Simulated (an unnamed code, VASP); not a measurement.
**Two plane-wave programs on ZnO**

```
Zn O
1.0
     0.00000    2.16488    2.16488
     2.16488    0.00000    2.16488
     2.16488    2.16488    0.00000
Zn O
1 1
Cartesian
  2.1649 2.1649 2.1649
  0.0000 0.0000 0.0000
```

Alike in both runs: task single point; functional r2SCAN; k mesh 12 × 12 × 12; occupations gaussian, width 0.02 eV; no spin polarisation.

```csv
,VASP,unnamed code
version,VASP 6.6.1,unnamed code
potentials or method,"VASP PAW PBE potentials, release 64 (Zn, O_h)","scalar-relativistic, plane waves, PAW"
plane-wave cutoff (eV),1480,500
valence electrons in the cell,18,18
```

VASP gave:

* gap on the k mesh at the Fermi level (eV): 1.34
* least direct gap on the mesh (eV): 2.61
* pressure (GPa): -6.6

Q: Estimate the unnamed code's values.

A: gap on the k mesh at the Fermi level (eV): 1.36; least direct gap on the mesh (eV): 2.63; pressure (GPa): -7.6.

VASP's potentials were made for PBE, not for r2SCAN.

Cost of the runs:

- unnamed code: 48 s of wall time on 1 thread of an Intel Xeon at 2.5 GHz (Skylake/Cascade Lake), started by `dft run input.yaml --threads 1 --pin off --max-ram 2560MiB --backend cpu --events-out ev --progress --plain --runs-dir out`.

Each run was timed once on a host shared with other jobs, which can slow it. A run may also have computed things that aren't shown. The unnamed code was a development build.
